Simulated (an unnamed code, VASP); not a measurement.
**NbSi2 in VASP and in the unnamed code**

```
CELL_PARAMETERS angstrom
4.71199 0.00000 0.00000
-2.35600 4.08070 0.00000
0.00000 0.00000 6.48867
ATOMIC_POSITIONS crystal
Nb 0.50000 0.00000 0.00000
Nb 0.50000 0.50000 0.66667
Nb 0.00000 0.50000 0.33333
Si 0.15928 0.31857 0.00000
Si 0.84072 0.15928 0.66667
Si 0.68143 0.84072 0.33333
Si 0.84072 0.68143 0.00000
Si 0.15928 0.84072 0.66667
Si 0.31857 0.15928 0.33333
```

Alike in both runs: task single point; functional PBEsol; k mesh 6 × 6 × 4; occupations gaussian, width 0.1 eV; no spin polarisation.

|  | VASP | unnamed code |
| --- | --- | --- |
| version | VASP 6.6.1 | unnamed code |
| potentials or method | VASP PAW PBE potentials, release 64 (Nb_sv, Si) | scalar-relativistic, plane waves, PAW |
| plane-wave cutoff (eV) | 500 | 420 |
| valence electrons in the cell | 63 | 63 |

|  | VASP | unnamed code | unnamed code less VASP |
| --- | --- | --- | --- |
| gap on the k mesh at the Fermi level (eV) | none | none | - |
| pressure (GPa) | 7.5 | 7.5 | +0.07 |
| traceless stress, the component that is largest in VASP (GPa) | 1.41 | 1.39 | -0.023 |
| rms of the force components (eV/Å) | 0.039 | 0.038 | -0.0014 |

VASP's potentials were made for PBE, not for PBEsol. Atom by atom the forces differ by 0.001 eV/Å (rms over components). A gap of «none» marks a metal or a gap that the smearing closes.

Run times:

|  | VASP | unnamed code |
| --- | --- | --- |
| wall time | not given | 5 s |
| run on | 1 core | 2 threads |
| processor | AMD EPYC 7R13 (Zen 3) | Arm Neoverse V1 |
| launch command | `mpirun -np 1 vasp_std > vasp.out` | `dft run input.yaml --threads 2 --pin off --max-ram 5120MiB --backend cpu --events-out ev --progress --plain --runs-dir out` |

Each time is that of a single run on a shared host, so it is rough. A run may also have computed things that aren't shown. The unnamed code was a development build. These times show the scale of the cost.
